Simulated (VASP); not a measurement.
BaTe, 4 atoms in the cell. The typed cell holds 4 atoms: a = 6.049 Å, b = 6.049 Å, c = 7.095 Å, α = 90.00°, β = 90.00°, γ = 120.00°. 

- Program: VASP 6.6.1
- Task: relaxation of shape and atoms at fixed volume
- Functional: PBE
- Potentials or basis: VASP PAW PBE potentials, release 64 (Ba_sv, Te)
- Cutoff: 600 eV
- k mesh: 8 × 8 × 4
- Occupations: gaussian, width 0.05 eV
- Spin: no spin polarisation
- Dipole correction: no
- Further INCAR settings: ALGO = Normal; EDIFF = 1e-07; IBRION = 2; EDIFFG = -0.01; NSW = 60; ISIF = 4

Potentials or basis: VASP PAW PBE potentials, release 64 (Ba_sv, Te).

The run is started by

```bash
$ cat potpaw_PBE.64/Ba_sv/POTCAR potpaw_PBE.64/Te/POTCAR > POTCAR
$ mpirun -np 1 vasp_std > vasp.out
```

Hardware: 1 thread of Oxide Virtual Turin-like Processor (shared host).

Q: Estimate the wall time of this run.

A: It took 6.3 min on 1 thread of Oxide Virtual Turin-like Processor, on a shared host, peak memory 0.45 GiB. Counts: scf iterations 24, k points 30, ion steps 2.
